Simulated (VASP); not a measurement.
# TaN (P-62m) in VASP: further runs

Runs on TaN. Level: LDA+U. Tasks: single point.

Program: VASP 6.6.1. These are calculated values, not measurements. Logs are shortened: lines on timing, memory, paths and dates and some standing lists are left out, and cuts for length are marked.

## (1) The cell of the first run

The structure is hexagonal, space group P-62m (No. 189). The conventional cell has a = 5.196 Å, b = 5.196 Å, c = 2.911 Å, α = 90.00°, β = 90.00°, γ = 120.00°. Within 3.0 Å of Ta (site symmetry -6) lie 6 N at 2.16 Å and 5 Ta at 2.91 to 3.00 Å. Within 2.7 Å of Ta (site symmetry -62m) lie 3 N at 2.04 Å. Within 3.0 Å of N (site symmetry m2m) lie 5 Ta at 2.04 to 2.16 Å and 6 N at 2.77 to 2.91 Å.

## (2) Single point, LDA+U, collinear spin

Input file INCAR:

```
PREC = Accurate
ENCUT = 700
EDIFF = 1E-6
ISMEAR = 0
SIGMA = 0.05
LREAL = F
LASPH = T
NELM = 200
ALGO = Normal
ISIF = 2
LWAVE = F
LCHARG = F
ISPIN = 2
MAGMOM = 2 2 2 0 0 0
LORBIT = 11
LMAXMIX = 4
LDAU = T
LDAUTYPE = 2
LDAUL = 2 -1
LDAUU = 2 0
LDAUJ = 0 0
LDAUPRINT = 1
GGA = CA
NBANDS = 40
GGA_COMPAT = F
```

Input file KPOINTS:

```
Automatic mesh
0
Gamma
  4 4 6
```

Input file POSCAR:

```
TaN
1.0
    5.1960001500      0.0000000000      0.0000000000
   -2.5980000800      4.4998681300      0.0000000000
    0.0000000000      0.0000000000      2.9109996000
Ta N
3 3
Direct
    0.3333333333      0.6666666667      0.5000000000
    0.6666666667      0.3333333333      0.5000000000
    0.0000000000      0.0000000000      0.0000000000
    0.3928500000      0.0000000000      0.0000000000
    0.6071500000      0.6071500000      0.0000000000
    0.0000000000      0.3928500000      0.0000000000
```

Potentials or basis: VASP PAW LDA potentials, release 64 (Ta_sv_GW, N).

Command:

```bash
$ cat potpaw_LDA.64/Ta_sv_GW/POTCAR potpaw_LDA.64/N/POTCAR > POTCAR
$ mpirun -np 1 vasp_std > vasp.out
```

OUTCAR:

```text
PREC = Accurate
   ENCUT = 700
   EDIFF = 1E-6
   ISMEAR = 0
   LREAL = F
   LASPH = T
   NELM = 200
   ISIF = 2
   ISPIN = 2
   LORBIT = 11
   GGA = CA

 ion  position               nearest neighbor table
   1  0.333  0.667  0.500-   6 2.16   6 2.16   5 2.16   5 2.16   4 2.16   4 2.16   2 3.00   2 3.00
                             2 3.00
   2  0.667  0.333  0.500-   6 2.16   6 2.16   4 2.16   4 2.16   5 2.16   5 2.16   1 3.00   1 3.00
                             1 3.00
   3  0.000  0.000  0.000-   5 2.04   4 2.04   6 2.04
   4  0.393  0.000  0.000-   3 2.04   2 2.16   2 2.16   1 2.16   1 2.16
   5  0.607  0.607  0.000-   3 2.04   1 2.16   1 2.16   2 2.16   2 2.16
   6  0.000  0.393  0.000-   3 2.04   2 2.16   2 2.16   1 2.16   1 2.16

  LATTYP: Found a hexagonal cell.
 ALAT       =     5.1960001500
 C/A-ratio  =     0.5602385520

  Lattice vectors:

 A1 = (   5.1960001500,   0.0000000000,   0.0000000000)
 A2 = (  -2.5980000800,   4.4998681300,   0.0000000000)
 A3 = (   0.0000000000,   0.0000000000,   2.9109996000)

Analysis of symmetry for initial positions (statically):
=====================================================================
 Subroutine PRICEL returns:
 Original cell was already a primitive cell.

 Routine SETGRP: Setting up the symmetry group for a
 hexagonal supercell.

 Subroutine GETGRP returns: Found 12 space group operations
 (whereof 12 operations were pure point group operations)
 out of a pool of 24 trial point group operations.

The static configuration has the point symmetry D_3h.

Analysis of symmetry for dynamics (positions and initial velocities):
=====================================================================
 Subroutine PRICEL returns:
 Original cell was already a primitive cell.

 Routine SETGRP: Setting up the symmetry group for a
 hexagonal supercell.

 Subroutine GETGRP returns: Found 12 space group operations
 (whereof 12 operations were pure point group operations)
 out of a pool of 24 trial point group operations.

The dynamic configuration has the point symmetry D_3h.

Analysis of structural, dynamic, and magnetic symmetry:
=====================================================================
 Subroutine PRICEL returns:
 Original cell was already a primitive cell.
[... 249 lines left out ...]
  o =  0.3246  v = -0.0000 -0.0000 -1.0000 -0.0000 -0.0000  0.0000  0.0000  0.0000  0.0000  0.0000      0.0000  0.0000  0.0000  0.0000  0.0000  0.0000  0.0000  0.0000  0.0000  0.0000

 number of electron      54.0000000 magnetization      -0.0000140

 Free energy of the ion-electron system (eV)
  ---------------------------------------------------
  ext. energy  EPLUGINS =         0.00000000
  ---------------------------------------------------
  free energy    TOTEN  =       -76.19236738 eV

  energy without entropy =      -76.18871360  energy(sigma->0) =      -76.19054049

 E-fermi :  12.3271     XC(G=0): -13.6232

 val. band max:       11.9612676692   @ k =   0.2500  -0.0000   0.3333
 cond. band min:      12.3276619454   @ k =   0.2500  -0.0000   0.1667
 fundamental gap:      0.3663942762
 Fermi energy:        12.3270956228

 spin component 1

 k-point     1 :       0.0000    0.0000    0.0000
  band No.  band energies     occupation
      1     -57.1736      1.00000
      2     -57.1278      1.00000
      3     -56.5559      1.00000
      4     -24.1641      1.00000
      5     -24.1641      1.00000
      6     -23.8135      1.00000
[... 661 lines left out ...]
     38      18.3589      0.00000
     39      18.7216      0.00000
 Fermi energy:        12.3270956228

 spin component 2

 k-point     1 :       0.0000    0.0000    0.0000
  band No.  band energies     occupation
      1     -57.1736      1.00000
      2     -57.1279      1.00000
      3     -56.5559      1.00000
      4     -24.1641      1.00000
      5     -24.1641      1.00000
      6     -23.8135      1.00000
[... 661 lines left out ...]
     38      18.3588      0.00000
     39      18.7217      0.00000
 [bands above 39 left out]

------------------------ aborting loop because EDIFF is reached ----------------------------------------

  FORCE on cell =-STRESS in cart. coord.  units (eV):
  Direction    XX          YY          ZZ          XY          YZ          ZX
  --------------------------------------------------------------------------------------
  -------------------------------------------------------------------------------------
  Total       -1.1064781     -1.1064781     -1.5387506      0.0000000      0.0000000      0.0000000
  in kB      -26.0460775    -26.0460775    -36.2216095      0.0000000      0.0000000      0.0000000
  external PRESSURE =     -29.4379215 kB  Pullay stress =       0.0000000 kB

 VOLUME and BASIS-vectors are now :
 -----------------------------------------------------------------------------
  energy-cutoff  :      700.00
  volume of cell :       68.06
      direct lattice vectors                 reciprocal lattice vectors
     5.196000150  0.000000000  0.000000000     0.192455730  0.111114367  0.000000000
    -2.598000080  4.499868130  0.000000000     0.000000000  0.222228735  0.000000000
     0.000000000  0.000000000  2.910999600     0.000000000  0.000000000  0.343524609

 POSITION                                       TOTAL-FORCE (eV/Angst)
 -----------------------------------------------------------------------------------
     -0.00000      2.99991      1.45550        -0.000000     -0.000000      0.000000
      2.59800      1.49996      1.45550        -0.000000     -0.000000      0.000000
      0.00000      0.00000      0.00000        -0.000000     -0.000000      0.000000
      2.04125      0.00000      0.00000         0.096396     -0.000000     -0.000000
      1.57738      2.73209      0.00000        -0.048198     -0.083482     -0.000000
     -1.02062      1.76777      0.00000        -0.048198      0.083482      0.000000
 -----------------------------------------------------------------------------------
    total drift:                               -0.000000     -0.000000      0.000000

  FREE ENERGIE OF THE ION-ELECTRON SYSTEM (eV)
  ---------------------------------------------------
  free  energy   TOTEN  =       -76.1923673793 eV

  energy  without entropy=      -76.1887135965  energy(sigma->0) =      -76.19054049

 total charge

# of ion       s       p       d       f       tot
--------------------------------------------------
    1        3.103   6.069   2.284   0.131  11.587
    2        3.103   6.069   2.284   0.131  11.587
    3        3.314   6.048   2.324   0.093  11.780
    4        1.222   2.542   0.000   0.000   3.764
    5        1.222   2.542   0.000   0.000   3.764
    6        1.222   2.542   0.000   0.000   3.764
--------------------------------------------------
tot         13.187  25.812   6.891   0.355  46.245

 magnetization (x)

# of ion       s       p       d       f       tot
--------------------------------------------------
    1        0.000  -0.000   0.000  -0.000   0.000
    2        0.000  -0.000   0.000  -0.000   0.000
    3        0.000  -0.000   0.000  -0.000   0.000
    4        0.000   0.000   0.000   0.000   0.000
    5        0.000   0.000   0.000   0.000   0.000
    6        0.000   0.000   0.000   0.000   0.000
--------------------------------------------------
tot          0.000   0.000   0.000  -0.000   0.000
```

It took 3.2 min on 1 thread of AMD EPYC 7R13 (Zen 3), shared host; peak memory 0.26 GiB.

What came out:

```yaml
Free_energy: -76.1924 eV
Pressure: -2.9 GPa
Largest_force: 0.096 eV/Å
Band_gap_on_the_k_mesh: zero (filled and empty bands overlap)
Net_moment: 0.00 μB per cell
Valence_electrons_inside_the_program's_atomic_spheres: Ta 11.59, 11.78 (each value once); N 3.76
```

Forces in eV/Å, atoms in the order of the input:
```
Ta   0.000  0.000  0.000
Ta   0.000  0.000  0.000
Ta   0.000  0.000  0.000
N    0.096  0.000  0.000
N   -0.048 -0.083  0.000
N   -0.048  0.083  0.000
```

Stress tensor (GPa, compression positive):
```
-2.60  0.00  0.00
 0.00 -2.60  0.00
 0.00  0.00 -3.62
```

Levels at points of the mesh, in eV from the Fermi level:
Spin up:
```csv
k point,band 23,band 24,band 25,band 26,band 27,band 28,band 29,band 30,band 31,band 32
"(0.00, 0.00, 0.00)",-5.13,-4.38,-3.49,-2.04,-0.97,-0.97,0.60,0.60,1.73,1.88
"(0.50, 0.00, 0.00)",-4.71,-4.01,-4.00,-2.96,-2.71,1.12,1.84,1.85,2.45,2.46
"(0.00, 0.00, 0.50)",-4.57,-4.49,-2.91,-2.91,1.87,1.92,1.92,2.15,2.15,3.24
"(0.50, 0.00, 0.50)",-4.86,-4.10,-3.31,-2.05,-0.97,0.46,1.31,3.21,3.23,3.33
```
Spin down:
```csv
k point,band 23,band 24,band 25,band 26,band 27,band 28,band 29,band 30,band 31,band 32
"(0.00, 0.00, 0.00)",-5.13,-4.38,-3.49,-2.04,-0.97,-0.97,0.60,0.60,1.73,1.88
"(0.50, 0.00, 0.00)",-4.71,-4.01,-4.00,-2.96,-2.71,1.12,1.84,1.85,2.45,2.47
"(0.00, 0.00, 0.50)",-4.57,-4.49,-2.91,-2.91,1.87,1.92,1.92,2.15,2.15,3.24
"(0.50, 0.00, 0.50)",-4.86,-4.10,-3.31,-2.05,-0.97,0.46,1.31,3.21,3.23,3.33
```

Eigenvalues of the final occupation matrices:
```csv
site,spin,trace,eigenvalues
site 1 d,1,1.17,0.21 0.21 0.23 0.23 0.28
site 1 d,2,1.17,0.21 0.21 0.23 0.23 0.28
site 2 d,1,1.17,0.21 0.21 0.23 0.23 0.28
site 2 d,2,1.17,0.21 0.21 0.23 0.23 0.28
site 3 d,1,1.19,0.19 0.19 0.24 0.24 0.32
site 3 d,2,1.19,0.19 0.19 0.24 0.24 0.32
```

Caveat: spin-orbit coupling is left out, which moves the levels of the heavy elements.

## (3) Single point, LDA+U, collinear spin

Input file INCAR:

```
ALGO     = Normal         # electronic algorithm
EDIFF    = 1E-6           # SCF threshold, eV
ENCUT    = 600            # plane-wave cutoff, eV
GGA      = CA             # functional
GGA_COMPAT= F            
ISIF     = 2              # what is computed and relaxed
ISMEAR   = 0              # smearing method
ISPIN    = 2              # spin polarisation
LASPH    = T              # aspherical terms in the spheres
LCHARG   = T              # write CHGCAR
LDAU     = T              # DFT+U
LDAUJ    = 0 0          
LDAUL    = 2 -1           # shell
LDAUPRINT= 1            
LDAUTYPE = 2            
LDAUU    = 2 0            # U, eV
LELF     = T              # ELF
LMAXMIX  = 4              # l up to which the mixer works
LORBIT   = 11             # projections on sites
LREAL    = F              # projectors in reciprocal space
LVHAR    = T            
LWAVE    = F              # write WAVECAR
MAGMOM   = 0.5 0.5 0.5 0 0 0 # initial moments
NBANDS   = 37             # bands
NELM     = 200            # most SCF steps
NUPDOWN  = 1.5            # fixed moment
PREC     = Accurate       # precision mode
SIGMA    = 0.05           # smearing width, eV
```

Input file KPOINTS:

```
k-points
0
Gamma
  4 4 6
```

POSCAR is that of step 2.

Potentials or basis: VASP PAW LDA potentials, release 64 (Ta_pv, N).

Command:

```bash
$ cat potpaw_LDA.64/Ta_pv/POTCAR potpaw_LDA.64/N/POTCAR > POTCAR
$ mpirun -np 1 vasp_std > vasp.out
```

Wall time 1.8 min (1 thread of Intel Xeon 8481C, shared host); peak memory 0.22 GiB.

Results (log left out):

| Item | Value |
| --- | --- |
| Free energy | -67.4220 eV |
| Pressure | 1.4 GPa |
| Largest force | 0.067 eV/Å |
| Net moment | 1.50 μB per cell |
| Site moments | Ta +0.29, +0.38 (each value once); N +0.03 μB |
| Valence electrons inside the program's atomic spheres | Ta 8.93, 8.96 (each value once); N 3.77 |

Forces on the atoms (eV/Å):
```
Ta   0.000  0.000  0.000
Ta   0.000  0.000  0.000
Ta   0.000  0.000  0.000
N    0.067  0.000  0.000
N   -0.034 -0.058  0.000
N   -0.034  0.058  0.000
```

Stress tensor (GPa, compression positive):
```
0.63 0.00 0.00
0.00 0.63 0.00
0.00 0.00 2.84
```

Eigenvalues of the final occupation matrices:
| site | spin | trace | eigenvalues |
| --- | --- | --- | --- |
| site 1 d | 1 | 1.35 | 0.23 0.23 0.28 0.28 0.33 |
| site 1 d | 2 | 1.06 | 0.20 0.20 0.21 0.21 0.24 |
| site 2 d | 1 | 1.35 | 0.23 0.23 0.28 0.28 0.33 |
| site 2 d | 2 | 1.06 | 0.20 0.20 0.21 0.21 0.24 |
| site 3 d | 1 | 1.39 | 0.26 0.26 0.27 0.27 0.35 |
| site 3 d | 2 | 1.04 | 0.15 0.15 0.22 0.22 0.31 |

Caveat: spin-orbit coupling is left out, which moves the levels of the heavy elements; the total moment is fixed, so each spin has its own Fermi level and the state may be an excited one.

The gap in the log of VASP goes by the Fermi energy; the results here count the filled bands.